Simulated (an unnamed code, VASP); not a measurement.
Si: VASP beside the unnamed code

```
Si
1.0
     3.81951    0.00000    0.00000
     0.00000    3.81951    0.00000
     0.00000    0.00000   21.06453
Si
5
Direct
  0.00000 0.50000 0.18989
  0.00000 0.00000 0.25400
  0.50000 0.00000 0.32028
  0.50000 0.50000 0.38285
  0.62500 0.62500 0.46355
```

Alike in both runs: task single point; functional LDA; k mesh 7 × 7 × 1; occupations gaussian, width 0.05 eV; collinear spin.

|  | VASP | unnamed code |
| --- | --- | --- |
| version | VASP 6.6.1 | unnamed code |
| potentials or method | VASP PAW LDA potentials, release 64 (Si), cutoff 520 eV | scalar-relativistic, plane waves, PAW |
| valence electrons in the cell | 20 | 20 |

The unnamed code gave:

```
gap on the k mesh at the Fermi level (eV)  : none
rms of the force components (eV/Å)         : 4.057
net moment per atom (μB)                   : 0.00
work function, face that differs most (eV) : 5.62
```

Problem. Estimate VASP's values.

Solution. gap on the k mesh at the Fermi level (eV): none; rms of the force components (eV/Å): 4.018; net moment per atom (μB): 0.00; work function, face that differs most (eV): 5.63.

LDA's correlation is that of Perdew and Zunger in VASP and of Perdew and Wang (1992) in the unnamed code. Atom by atom the forces differ by 0.039 eV/Å (rms over components). A gap of «none» marks a metal or a gap that the smearing closes. The unnamed code's warnings: seeded moment not kept.

Time and hardware:

- unnamed code: 47 s of wall time on 1 thread of an Arm Neoverse V1, started by `dft run input.yaml --threads 1 --pin off --max-ram 3072MiB --backend cpu --events-out ev --progress --plain --runs-dir out`.

Each time is that of a single run on a shared host, so it is rough. A run may also have computed things that aren't shown. The unnamed code was a development build. These times show the scale of the cost.
